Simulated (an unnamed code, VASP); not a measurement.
## One calculation of TePb, two programs

```xyz
2
Lattice="0.0000 3.2271 3.2271 3.2271 0.0000 3.2271 3.2271 3.2271 0.0000" Properties=species:S:1:pos:R:3 pbc="T T T"
Te    3.2271    3.2271    3.2271
Pb    0.0000    0.0000    0.0000
```

Alike in both runs: task relaxation of cell and atoms; functional PBEsol; k mesh 8 × 8 × 8; occupations gaussian, width 0.02 eV; no spin polarisation.

|  | VASP | unnamed code |
| --- | --- | --- |
| version | VASP 6.6.1 | unnamed code |
| potentials or method | VASP PAW PBE potentials, release 64 (Te, Pb_d) | scalar-relativistic, plane waves, PAW |
| plane-wave cutoff (eV) | 500 | 420 |
| valence electrons in the cell | 20 | 30 |

VASP gave:

| Quantity | Value |
| --- | --- |
| gap on the k mesh at the Fermi level, each at its own relaxed structure (eV) | 0.65 |
| relaxed volume (Å³/atom) | 33.42 |
| relaxed length of the cell vector where the two differ most in proportion (Å) | 4.555 |

Q: What did the unnamed code give for the same quantities?

A: gap on the k mesh at the Fermi level, each at its own relaxed structure (eV): 0.65; relaxed volume (Å³/atom): 33.44; relaxed length of the cell vector where the two differ most in proportion (Å): 4.556.

VASP's potentials were made for PBE, not for PBEsol, and the unnamed code warns of the same on its side. VASP's potentials hold 20 valence electrons a cell and the unnamed code's 30, so a difference there can come from the potentials and not from the codes.

Spin-orbit coupling is off throughout.

How long it took:

- unnamed code: 5.3 s of wall time on 2 threads of an Arm Neoverse V1, started by `dft run input.yaml --threads 2 --pin off --max-ram 5120MiB --backend cpu --events-out ev --progress --plain --runs-dir out`.

Each time is that of a single run on a host shared with other jobs, which can slow it. The unnamed code's time covers its whole relaxation, of 4 steps. The unnamed code was a development build.
